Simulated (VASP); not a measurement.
Input of a VASP 6.6.1 run:

Contents of POSCAR:

```
AlO2
1.0
    1.4881620000     -5.4028330000      0.0000000000
    1.4881620000      5.4028330000      0.0000000000
    0.0000000000      0.0000000000      3.6466120000
Al O
2 4
Direct
    0.3318670000      0.6681330000      0.2500000000
    0.6681330000      0.3318670000      0.7500000000
    0.7058160000      0.2941840000      0.2500000000
    0.2941840000      0.7058160000      0.7500000000
    0.9389280000      0.0610720000      0.2500000000
    0.0610720000      0.9389280000      0.7500000000
```

Contents of INCAR.step1:

```
  PREC = Accurate
  ENCUT = 520
  ISMEAR = 0
  SIGMA = 0.1
  LREAL = False
  LASPH = True
  NELM = 80
  NBANDS = 24
  GGA = PE
  ALGO = Normal
  EDIFF = 1E-4
  LWAVE = True
  LCHARG = False
```

File INCAR.step2:

```
  PREC = Accurate
  ENCUT = 520
  EDIFF = 1E-7
  ISMEAR = 0
  SIGMA = 0.1
  LREAL = False
  LASPH = True
  NELM = 80
  ALGO = Normal
  ISIF = 2
  LWAVE = False
  LCHARG = True
  METAGGA = R2SCAN
  LMIXTAU = True
  LELF = True
  LVHAR = True
  NBANDS = 24
  ISTART = 1
```

File KPOINTS:

```
regular mesh
0
Gamma
  12 12 10
```

Potentials or basis: VASP PAW PBE potentials, release 64 (Al, O).

Command:

```bash
$ cat potpaw_PBE.64/Al/POTCAR potpaw_PBE.64/O/POTCAR > POTCAR
$ cp INCAR.step1 INCAR
$ mpirun -np 1 vasp_std > vasp.out
$ cp INCAR.step2 INCAR
$ mpirun -np 1 vasp_std > vasp.out
```

(1) Predict the largest force.

(2) Estimate the band gap on the k mesh.

Results:

(1) 0.809 eV/Å.

(2) zero (bands 15 and 16 overlap by 0.59 eV).

Caveat: the cell stands under tension; the PAW data sets were made with another functional, which shifts forces and pressure a little.

Timing: the r2SCAN single point behind this (6 atoms in its input) needed 30 min of wall time on one MPI rank of AMD EPYC 7R13 (Zen 3). The host was shared, so the time is rough.
